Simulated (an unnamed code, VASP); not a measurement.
**One calculation of Bi2H3, two programs**

```
CELL_PARAMETERS angstrom
2.39371 -2.88527 0.00000
2.39371 2.88527 0.00000
0.00000 0.00000 5.12138
ATOMIC_POSITIONS crystal
Bi 0.50000 0.50000 0.00000
Bi 0.50000 0.50000 0.50000
H 0.86346 0.86346 0.00000
H 0.13654 0.13654 0.00000
H 0.00000 0.00000 0.50000
```

Alike in both runs: task relaxation of cell and atoms; functional PBE; k mesh 6 × 6 × 4; occupations gaussian, width 0.1 eV; no spin polarisation.

```csv
,VASP,unnamed code
version,VASP 6.6.1,unnamed code
potentials or method,"VASP PAW PBE potentials, release 64 (Bi_d, H), cutoff 600 eV","scalar-relativistic, plane waves, PAW"
valence electrons in the cell,33,33
```

VASP gave:

| Item | Value |
| --- | --- |
| gap on the k mesh at the Fermi level, each at its own relaxed structure (eV) | none |
| relaxed volume (Å³/atom) | 18.62 |
| relaxed cell length with the largest relative difference (Å) | 6.514 |

**Question.** What did the unnamed code give for the same quantities?

**Answer.** gap on the k mesh at the Fermi level, each at its own relaxed structure (eV): none; relaxed volume (Å³/atom): 18.68; relaxed cell length with the largest relative difference (Å): 6.542.

A gap of «none» marks a metal or a gap that the smearing closes.

Neither program's run includes spin-orbit coupling. Noted on VASP's run: the volume moved by over 15 %.

Cost of the runs:

- unnamed code: 31 s of wall time on 1 thread of an Intel Xeon 6975P-C (Granite Rapids), started by `dft run input.yaml --threads 1 --pin off --max-ram 2560MiB --backend cpu --events-out ev --progress --plain --runs-dir out`.

Each run was timed once on a host shared with other jobs, which can slow it. The unnamed code's time covers its whole relaxation, of 15 steps. The unnamed code was a development build. These times show the scale of the cost.
